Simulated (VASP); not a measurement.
## Al2O3: single point with PBE

Al2O3:

```
Al O
1.0
     1.50361    0.86811    5.78282
    -1.50361    0.86811    5.78282
     0.00000   -1.73622    5.78282
Al O
2 3
Direct
  0.81903 0.81903 0.81903
  0.30677 0.30677 0.30677
  0.97183 0.97183 0.97183
  0.41788 0.41788 0.41788
  0.19348 0.19348 0.19348
```

This cell differs from its parent crystal: atoms shifted along a free coordinate.

- Program: VASP 6.6.1
- Task: single point
- Functional: PBE
- Potentials or basis: VASP PAW PBE potentials, release 64 (Al, O)
- Cutoff: 600 eV
- k mesh: 9 × 9 × 9
- Occupations: gaussian, width 0.05 eV
- Spin: no spin polarisation
- Dipole correction: no
- Further INCAR settings: ALGO = Normal; EDIFF = 1e-06; NBANDS = 20

| Quantity | Value |
| --- | --- |
| Pressure | 7.7 GPa |
| Largest force | 4.234 eV/Å |
| Band gap on the k mesh | 3.96 eV |

Forces in eV/Å, atoms in the order of the input:
```
Al   0.000  0.000 -4.234
Al   0.000  0.000  2.212
O    0.000  0.000 -0.991
O    0.000  0.000  1.204
O    0.000  0.000  1.809
```

Stress tensor (GPa, compression positive):
```
11.91  0.00  0.00
 0.00 11.91  0.00
 0.00  0.00 -0.83
```

Levels at points of the mesh, in eV from the valence-band top:
```
           k point  band 8  band 9  band 10  band 11  band 12  band 13  band 14  band 15  band 16  band 17
(0.00, 0.00, 0.00)   -3.15   -3.15    -0.17     0.00     0.00     3.96     7.02     8.23    11.93    11.93
```

Run time: 6.9 min on 1 thread of Intel Xeon 8259CL, with other jobs on the host, peak memory 0.33 GiB.

Caveat: the cell differs from its parent crystal (atoms shifted along a free coordinate); the cell stands under pressure; an odd mesh through Γ misses points on the zone boundary, where band edges can lie; forces of over 1 eV/Å act on the atoms, so gaps and moduli don't describe the material at rest.
